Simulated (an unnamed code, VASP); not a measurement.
Hf2Si in VASP and in the unnamed code

INCAR

```
ALGO = Fast ; EDIFF = 1E-7
ENCUT = 520 ; GGA = PS
ISIF = 2 ; ISMEAR = 1
LASPH = True ; LCHARG = True
LELF = True ; LREAL = False
LVHAR = True ; LWAVE = False
NBANDS = 33 ; NELM = 80
PREC = Accurate ; SIGMA = 0.05
```

The input KPOINTS:

```
k-points
0
Gamma
  10 10 10
```

Contents of POSCAR:

```
Hf2Si
1.0
   -3.2753522240      3.2753522240      2.5828233930
    3.2753522240     -3.2753522240      2.5828233930
    3.2753522240      3.2753522240     -2.5828233930
Hf Si
4 2
Direct
    0.8435136200      0.6564863800      0.5000000000
    0.3435136200      0.8435136200      0.1870272400
    0.1564863800      0.3435136200      0.5000000000
    0.6564863800      0.1564863800      0.8129727600
    0.7500000000      0.7500000000      0.0000000000
    0.2500000000      0.2500000000      0.0000000000
```

Input for the unnamed code:

```yaml
crystal:
  lattice:
    - [-3.275352224, 3.275352224, 2.582823393]
    - [3.275352224, -3.275352224, 2.582823393]
    - [3.275352224, 3.275352224, -2.582823393]
  atoms:
    - { symbol: Hf, position: [0.84351362, 0.65648638, 0.5] }
    - { symbol: Hf, position: [0.34351362, 0.84351362, 0.18702724] }
    - { symbol: Hf, position: [0.15648638, 0.34351362, 0.5] }
    - { symbol: Hf, position: [0.65648638, 0.15648638, 0.81297276] }
    - { symbol: Si, position: [0.75, 0.75, 0.0] }
    - { symbol: Si, position: [0.25, 0.25, 0.0] }
basis:
  ecutwfc: 420
kpoints:
  mp_grid: { grid: [10, 10, 10] }
hamiltonian:
  xc: pbesol
scf:
  occupations: { method: methfessel_paxton, width: 0.05 }
output:
  forces: true
  stress: true
  eigenvalues: true
  write_density: true
  write_potential: true
  elf: true
  volumetric_format: npy
```

Alike in both runs: task single point; functional PBEsol; k mesh 10 × 10 × 10; occupations methfessel-paxton of order 1, width 0.05 eV; no spin polarisation.

|  | VASP | unnamed code |
| --- | --- | --- |
| version | VASP 6.6.1 | unnamed code |
| potentials or method | VASP PAW PBE potentials, release 64 (Hf_pv, Si) | scalar-relativistic, plane waves, PAW |
| plane-wave cutoff (eV) | 520 | 420 |
| valence electrons in the cell | 48 | 112 |

```csv
,VASP,unnamed code,unnamed code less VASP
gap on the k mesh at the Fermi level (eV),none,none,-
pressure (GPa),-2.6,-2.4,+0.19
"traceless stress, the component that is largest in VASP (GPa)",0.19,0.22,+0.024
rms of the force components (eV/Å),0.017,0.022,+0.0048
```

VASP's potentials were made for PBE, not for PBEsol. Atom by atom the forces differ by 0.005 eV/Å (rms over components). A gap of «none» marks a metal or a gap that the smearing closes. The functional is the same, so the differences come from potentials, cutoffs and numerics. VASP's potentials hold 48 valence electrons a cell and the unnamed code's 112, so a difference there can come from the potentials and not from the codes.

Spin-orbit coupling is off throughout.

Cost of the runs:

- unnamed code: 61 s of wall time on 1 thread of an Intel Xeon at 2.7 GHz, started by `dft run input.yaml --threads 1 --pin off --max-ram 2560MiB --backend cpu --events-out ev --progress --plain --runs-dir out`.

Each run was timed once on a shared host, so it is rough. A run may also have computed things that aren't shown. The unnamed code was a development build. These times show the scale of the cost.
